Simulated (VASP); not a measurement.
# In2Sb (Pnnm) in VASP: single point with PBE

Aim: the single point of In2Sb with PBE.

All numbers are computed with VASP 6.6.1; they aren't measurements. Logs are shortened: lines on timing, memory, paths and dates and some standing lists are left out, and cuts for length are marked.

**1. The cell of the first run**

Symmetry: Pnnm, No. 58, orthorhombic system. The conventional cell has a = 5.558 Å, b = 7.698 Å, c = 4.702 Å, α = 90.00°, β = 90.00°, γ = 90.00°. Within 3.9 Å of In (site symmetry m) lie 2 In at 2.98 to 3.90 Å and 3 Sb at 3.05 to 3.06 Å. Sb (site symmetry 2/m) has 6 In at 3.05 to 3.06 Å within 4.0 Å.

**2. Single point, PBE**

INCAR reads:

```
SYSTEM = In2Sb
ALGO = Fast
EDIFF = 1E-7
ENCUT = 520
GGA = PE
ISIF = 2
ISMEAR = 0
LASPH = .True.
LCHARG = .False.
LREAL = .False.
LWAVE = .False.
NBANDS = 40
NELM = 60
PREC = Accurate
SIGMA = 0.1
```

KPOINTS reads:

```
k-points
0
Gamma
  4 4 4
  0 0 0
```

POSCAR reads:

```
In2Sb
1.0
    5.5582549687      0.0000000000      0.0000000000
    0.0000000000      7.6980491165      0.0000000000
    0.0000000000      0.0000000000      4.7018693148
In Sb
4 2
Direct
    0.3012316828      0.8702877663      0.5000000000
    0.8012316828      0.6297122337      0.0000000000
    0.6987683172      0.1297122337      0.5000000000
    0.1987683172      0.3702877663      0.0000000000
    0.5000000000      0.5000000000      0.5000000000
    0.0000000000      0.0000000000      0.0000000000
```

Potentials or basis: VASP PAW PBE potentials, release 64 (In_d, Sb).

Started as:

```sh
$ cat potpaw_PBE.64/In_d/POTCAR potpaw_PBE.64/Sb/POTCAR > POTCAR
$ mpirun -np 1 vasp_std > vasp.out
```

OUTCAR:

```text
SYSTEM = In2Sb
   EDIFF = 1E-7
   ENCUT = 520
   GGA = PE
   ISIF = 2
   ISMEAR = 0
   LASPH = .True.
   LREAL = .False.
   NELM = 60
   PREC = Accurate

 ion  position               nearest neighbor table
   1  0.301  0.870  0.500-   3 2.98   6 3.05   6 3.05   5 3.06   3 3.90
   2  0.801  0.630  0.000-   4 2.98   5 3.05   5 3.05   6 3.06   4 3.90
   3  0.699  0.130  0.500-   1 2.98   6 3.05   6 3.05   5 3.06   1 3.90
   4  0.199  0.370  0.000-   2 2.98   5 3.05   5 3.05   6 3.06   2 3.90
   5  0.500  0.500  0.500-   2 3.05   4 3.05   2 3.05   4 3.05   3 3.06   1 3.06
   6  0.000  0.000  0.000-   1 3.05   3 3.05   1 3.05   3 3.05   2 3.06   4 3.06

  LATTYP: Found a simple orthorhombic cell.
 ALAT       =     4.7018693148
 B/A-ratio  =     1.1821372728
 C/A-ratio  =     1.6372316203

  Lattice vectors:

 A1 = (   0.0000000000,   0.0000000000,   4.7018693148)
 A2 = (   5.5582549687,   0.0000000000,   0.0000000000)
 A3 = (   0.0000000000,   7.6980491165,   0.0000000000)

Analysis of symmetry for initial positions (statically):
=====================================================================
 Subroutine PRICEL returns:
 Original cell was already a primitive cell.

 Routine SETGRP: Setting up the symmetry group for a
 simple orthorhombic supercell.

 Subroutine GETGRP returns: Found  8 space group operations
 (whereof  4 operations were pure point group operations)
 out of a pool of  8 trial point group operations.

The static configuration has the point symmetry C_2h.
 The point group associated with its full space group is D_2h.

Analysis of symmetry for dynamics (positions and initial velocities):
=====================================================================
 Subroutine PRICEL returns:
 Original cell was already a primitive cell.

 Routine SETGRP: Setting up the symmetry group for a
 simple orthorhombic supercell.

 Subroutine GETGRP returns: Found  8 space group operations
 (whereof  4 operations were pure point group operations)
 out of a pool of  8 trial point group operations.

The dynamic configuration has the point symmetry C_2h.
 The point group associated with its full space group is D_2h.

 Subroutine INISYM returns: Found  8 space group operations
 (whereof  4 operations are pure point group operations),
 and found     1 'primitive' translations

----------------------------------------------------------------------------------------

                                     Primitive cell

  volume of cell :     201.1823

  direct lattice vectors                    reciprocal lattice vectors
     5.558254969  0.000000000  0.000000000     0.179912581  0.000000000  0.000000000
     0.000000000  7.698049117  0.000000000     0.000000000  0.129903042  0.000000000
     0.000000000  0.000000000  4.701869315     0.000000000  0.000000000  0.212681368

  length of vectors
     5.558254969  7.698049117  4.701869315     0.179912581  0.129903042  0.212681368

  position of ions in fractional coordinates (direct lattice)
     0.301231683  0.870287766  0.500000000
     0.801231683  0.629712234  0.000000000
     0.698768317  0.129712234  0.500000000
     0.198768317  0.370287766  0.000000000
     0.500000000  0.500000000  0.500000000
     0.000000000  0.000000000  0.000000000

  ion indices of the primitive-cell ions
   primitive index   ion index
                 1           1
                 2           2
                 3           3
                 4           4
                 5           5
                 6           6

----------------------------------------------------------------------------------------

 KPOINTS: k-points

Automatic generation of k-mesh.
 Grid dimensions read from file:
 generate k-points for:    4    4    4

 Generating k-lattice:

  Cartesian coordinates                     Fractional coordinates (reciprocal lattice)
     0.044978145  0.000000000  0.000000000     0.250000000  0.000000000  0.000000000
     0.000000000  0.032475761  0.000000000     0.000000000  0.250000000  0.000000000
     0.000000000  0.000000000  0.053170342     0.000000000  0.000000000  0.250000000

  Length of vectors
     0.044978145  0.032475761  0.053170342

  Shift w.r.t. Gamma in fractional coordinates (k-lattice)
     0.000000000  0.000000000  0.000000000

 Subroutine IBZKPT returns following result:
 ===========================================

 Found     27 irreducible k-points:

 Following reciprocal coordinates:
            Coordinates               Weight
  0.000000  0.000000  0.000000      1.000000
  0.250000  0.000000  0.000000      2.000000
  0.500000  0.000000  0.000000      1.000000
  0.000000  0.250000  0.000000      2.000000
  0.250000  0.250000  0.000000      4.000000
  0.500000  0.250000  0.000000      2.000000
[... 16 lines left out ...]
  0.250000  0.250000  0.500000      4.000000
  0.500000  0.250000  0.500000      2.000000
 [... further k-points ...]
   k-points           NKPTS =     27   k-points in BZ     NKDIM =     27   number of bands    NBANDS=     40
   number of dos      NEDOS =    301   number of ions     NIONS =      6
   total plane-waves  NPLWV =  90720
   dimension x,y,z NGX =    42 NGY =   60 NGZ =   36
   dimension x,y,z NGXF=    84 NGYF=  120 NGZF=   72
   ions per type =               4   2
   NGX,Y,Z   is equivalent  to a cutoff of  12.56, 12.96, 12.73 a.u.
   NGXF,Y,Z  is equivalent  to a cutoff of  25.12, 25.92, 25.46 a.u.
 SYSTEM =  In2Sb
   PREC   = accura    normal or accurate (medium, high low for compatibility)
   ISTART =      0    job   : 0-new  1-cont  2-samecut
   ICHARG =      2    charge: 1-file 2-atom 10-const
   ISPIN  =      1    spin polarized calculation?
   LNONCOLLINEAR =      F non collinear calculations
   LSORBIT =      F    spin-orbit coupling
   LASPH  =      T    aspherical Exc in radial PAW
   ENCUT  =  520.0 eV  38.22 Ry    6.18 a.u.  10.33 14.31  8.74*2*pi/ulx,y,z
   NELM   =     60;   NELMIN=  2; NELMDL= -5     # of ELM steps
   EDIFF  = 0.1E-06   stopping-criterion for ELM
   LREAL  =      F    real-space projection
   EDIFFG = 0.1E-05   stopping-criterion for IOM
   NSW    =      0    number of steps for IOM
   IBRION =     -1    ionic relax: 0-MD 1-quasi-New 2-CG
   NFREE  =      0    steps in history (QN), initial steepest desc. (CG)
   ISIF   =      2    stress and relaxation
   ISYM   =      2    0-nonsym 1-usesym 2-fastsym
   POTIM  = 0.5000    time-step for ionic-motion
   TEBEG  =    0.0;   TEEND  =   0.0 temperature during run
   PSTRESS=    0.0 pullay stress
   NELECT =      62.0000    total number of electrons
   NUPDOWN=      -1.0000    fix difference up-down
   EMIN   =  10.00;   EMAX   =-10.00  energy-range for DOS
   EFERMI =   0.00;   METHOD = LEGACY
   ISMEAR =     0;   SIGMA  =   0.10  broadening in eV -4-tet -1-fermi 0-gaus
   EFERMI_NEDOS =   21; number of points for ismear=-14 and -15
   IALGO  =     68    algorithm
   IMIX   =      4    mixing-type and parameters
     AMIX     =   0.40;   BMIX     =  1.00
     AMIX_MAG =   1.60;   BMIX_MAG =  1.00
  volume/ion in A,a.u.               =      33.53       226.27
  Fermi-wavevector in a.u.,A,eV,Ry     =   1.105797  2.089654 16.637034  1.222787
  Thomas-Fermi vector in A             =   2.242289
   LORBIT       =      0    0 simple, 1 ext, 2 COOP (PROOUT), +10 PAW based schemes
   GGA     = PE    functional components
   LHFCALC =     F    Hartree Fock is set to
   AEXX    =    0.0000 exact exchange contribution
   IVDW    =     0    specifies the selected vdW correction
   LEPSILON=     F    determine dielectric tensor
   LRPA    =     F    only Hartree local field effects (RPA)
 non-spin polarized calculation
 RMM-DIIS sequential band-by-band and
 Gauss-broadening in eV      SIGMA  =   0.10
  energy-cutoff  :      520.00
  volume of cell :      201.18
 maximum number of plane-waves:      5469
 NGX is ok and might be reduce to    42
   NGX = 21   NGY = 29   NGZ = 17

 number of electron      62.0000010 magnetization

 Free energy of the ion-electron system (eV)
  ---------------------------------------------------
  ext. energy  EPLUGINS =         0.00000000
  ---------------------------------------------------
  free energy    TOTEN  =       -18.33802285 eV

  energy without entropy =      -18.32068970  energy(sigma->0) =      -18.32935628

 E-fermi :   5.4280     XC(G=0):  -8.9501

 val. band max:        5.4084094058   @ k =   0.2500   0.0000   0.5000
 cond. band min:       5.4709134544   @ k =   0.5000   0.2500   0.0000
 fundamental gap:      0.0625040486
 Fermi energy:         5.4280203314

 k-point     1 :       0.0000    0.0000    0.0000
  band No.  band energies     occupation
      1      -9.4369      2.00000
      2      -9.4357      2.00000
      3      -9.3176      2.00000
      4      -9.3114      2.00000
      5      -9.2876      2.00000
      6      -9.2840      2.00000
[... 32 lines left out ...]
     39       8.8765      0.00000
     40       9.7246      0.00000

 k-point     2 :       0.2500    0.0000    0.0000
  band No.  band energies     occupation
      1      -9.4320      2.00000
      2      -9.4312      2.00000
      3      -9.3091      2.00000
      4      -9.2999      2.00000
      5      -9.2891      2.00000
      6      -9.2881      2.00000
[... 32 lines left out ...]
     39       9.6284      0.00000
     40       9.8518      0.00000

 k-point     3 :       0.5000    0.0000    0.0000
  band No.  band energies     occupation
      1      -9.4260      2.00000
      2      -9.4260      2.00000
      3      -9.3002      2.00000
      4      -9.3002      2.00000
      5      -9.2986      2.00000
      6      -9.2986      2.00000
[... 32 lines left out ...]
     39       9.1345      0.00000
     40       9.1345      0.00000

 k-point     4 :       0.0000    0.2500    0.0000
  band No.  band energies     occupation
      1      -9.4366      2.00000
      2      -9.4358      2.00000
      3      -9.3144      2.00000
      4      -9.3079      2.00000
      5      -9.2945      2.00000
      6      -9.2823      2.00000
[... 32 lines left out ...]
     39       9.4114      0.00000
     40       9.7914      0.00000
[... 772 lines left out ...]
     39       8.9625      0.00000
     40       8.9625      0.00000

 k-point    23 :       0.2500    0.2500    0.5000
  band No.  band energies     occupation
      1      -9.4256      2.00000
      2      -9.4245      2.00000
      3      -9.3238      2.00000
      4      -9.3167      2.00000
      5      -9.3022      2.00000
      6      -9.3020      2.00000
[... 32 lines left out ...]
     39       9.5920      0.00000
     40      10.3896      0.00000

 k-point    24 :       0.5000    0.2500    0.5000
  band No.  band energies     occupation
      1      -9.4196      2.00000
      2      -9.4196      2.00000
      3      -9.3173      2.00000
      4      -9.3173      2.00000
      5      -9.2953      2.00000
      6      -9.2953      2.00000
[... 32 lines left out ...]
     39      10.4840      0.00000
     40      10.4840      0.00000

 [... further k-points ...]
[... 5 lines left out ...]
  --------------------------------------------------------------------------------------
  -------------------------------------------------------------------------------------
  Total       -0.1420667     -0.0265273     -0.1884492      0.0000000      0.0000000      0.0000000
  in kB       -1.1313922     -0.2112581     -1.5007734      0.0000000      0.0000000      0.0000000
  external PRESSURE =      -0.9478079 kB  Pullay stress =       0.0000000 kB

 VOLUME and BASIS-vectors are now :
 -----------------------------------------------------------------------------
  energy-cutoff  :      520.00
  volume of cell :      201.18
      direct lattice vectors                 reciprocal lattice vectors
     5.558254969  0.000000000  0.000000000     0.179912581  0.000000000  0.000000000
     0.000000000  7.698049117  0.000000000     0.000000000  0.129903042  0.000000000
     0.000000000  0.000000000  4.701869315     0.000000000  0.000000000  0.212681368

 POSITION                                       TOTAL-FORCE (eV/Angst)
 -----------------------------------------------------------------------------------
      1.67432      6.69952      2.35093         0.002397      0.007940      0.000000
      4.45345      4.84756      0.00000         0.002397     -0.007940      0.000000
      3.88393      0.99853      2.35093        -0.002397     -0.007940      0.000000
      1.10480      2.85049      0.00000        -0.002397      0.007940      0.000000
      2.77913      3.84902      2.35093         0.000000      0.000000      0.000000
      0.00000      0.00000      0.00000         0.000000      0.000000      0.000000
 -----------------------------------------------------------------------------------
    total drift:                                0.000000      0.000000      0.000000

  FREE ENERGIE OF THE ION-ELECTRON SYSTEM (eV)
  ---------------------------------------------------
  free  energy   TOTEN  =       -18.3380228464 eV

  energy  without entropy=      -18.3206897039  energy(sigma->0) =      -18.32935628
```

It took 9.8 min on 1 thread of Intel Xeon 8259CL, shared host; peak memory 0.39 GiB.

What came out:

| Property | Result |
| --- | --- |
| Free energy | -18.3380 eV |
| Pressure | -0.1 GPa |
| Largest force | 0.008 eV/Å |
| Band gap on the k mesh | zero (bands 31 and 32 overlap by 1.33 eV) |

Forces on the atoms (eV/Å):
```
In   0.002  0.008  0.000
In   0.002 -0.008  0.000
In  -0.002 -0.008  0.000
In  -0.002  0.008  0.000
Sb   0.000  0.000  0.000
Sb   0.000  0.000  0.000
```

Caveat: spin-orbit coupling is left out, which moves the levels of the heavy elements.
